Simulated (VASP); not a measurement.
Wanted: the native input for a VASP 6.6.1 run.

```yaml
Task: single point
Functional: HSE06
Potentials_or_basis: VASP PAW PBE potentials, release 64 (K_sv, Mg, F)
Cutoff: 520 eV
k_mesh: 4 × 4 × 4
Occupations: gaussian, width 0.01 eV
Spin: no spin polarisation
Dipole_correction: no
Grid_for_exact_exchange_PRECFOCK: Fast
Further_INCAR_settings: ALGO = Normal; EDIFF = 1e-06; NBANDS = 24
Share_of_exact_exchange: 0.25
Screening_parameter: 0.2079 1/Å
```

The system is KMgF3.

```
K Mg F
1.0
     3.77982    0.00000    0.00000
     0.00000    3.77982    0.00000
     0.00000    0.00000    3.77982
K Mg F
1 1 3
Direct
  0.50000 0.50000 0.50000
  0.00000 0.00000 0.00000
  0.50000 0.00000 0.00000
  0.00000 0.50000 0.00000
  0.00000 0.00000 0.50000
```

These files were run (other wordings do the same):

POSCAR

```
KMgF3
1.0
    3.7798164170      0.0000000000      0.0000000000
    0.0000000000      3.7798164170      0.0000000000
    0.0000000000      0.0000000000      3.7798164170
K Mg F
1 1 3
Direct
    0.5000000000      0.5000000000      0.5000000000
    0.0000000000      0.0000000000      0.0000000000
    0.5000000000      0.0000000000      0.0000000000
    0.0000000000      0.5000000000      0.0000000000
    0.0000000000      0.0000000000      0.5000000000
```

INCAR.step1

```
PREC = Accurate ; ENCUT = 520
EDIFF = 1E-5 ; ISMEAR = 0
SIGMA = 0.01 ; LREAL = F
LASPH = T ; NELM = 60
ALGO = Normal ; ISIF = 2
LWAVE = T ; NBANDS = 24
GGA = PE
```

INCAR.step2

```
PREC = Accurate ; ENCUT = 520
EDIFF = 1E-6 ; ISMEAR = 0
SIGMA = 0.01 ; LREAL = F
LASPH = T ; NELM = 60
ALGO = Normal ; ISIF = 2
LWAVE = F ; LCHARG = T
GGA = PE ; LHFCALC = T
HFSCREEN = 0.2079 ; PRECFOCK = Fast
LELF = T ; LVHAR = T
NBANDS = 24 ; ISTART = 1
```

KPOINTS

```
regular mesh
0
Gamma
  4 4 4
```

Potentials or basis: VASP PAW PBE potentials, release 64 (K_sv, Mg, F).

Command:

```bash
$ cat potpaw_PBE.64/K_sv/POTCAR potpaw_PBE.64/Mg/POTCAR potpaw_PBE.64/F/POTCAR > POTCAR
$ cp INCAR.step1 INCAR
$ mpirun -np 1 vasp_std > vasp.out
$ cp INCAR.step2 INCAR
$ mpirun -np 1 vasp_std > vasp.out
```

Results of the run:

```json
{"Pressure": "18.9 GPa", "Band gap on the k mesh": "10.94 eV (least direct gap 11.24 eV)"}
```

Caveat: the cell stands under pressure; the PAW data sets were made with another functional, which shifts forces and pressure a little.

It took 12 min on 1 thread of Oxide Virtual Turin-like Processor, with other jobs on the host, peak memory 0.24 GiB.
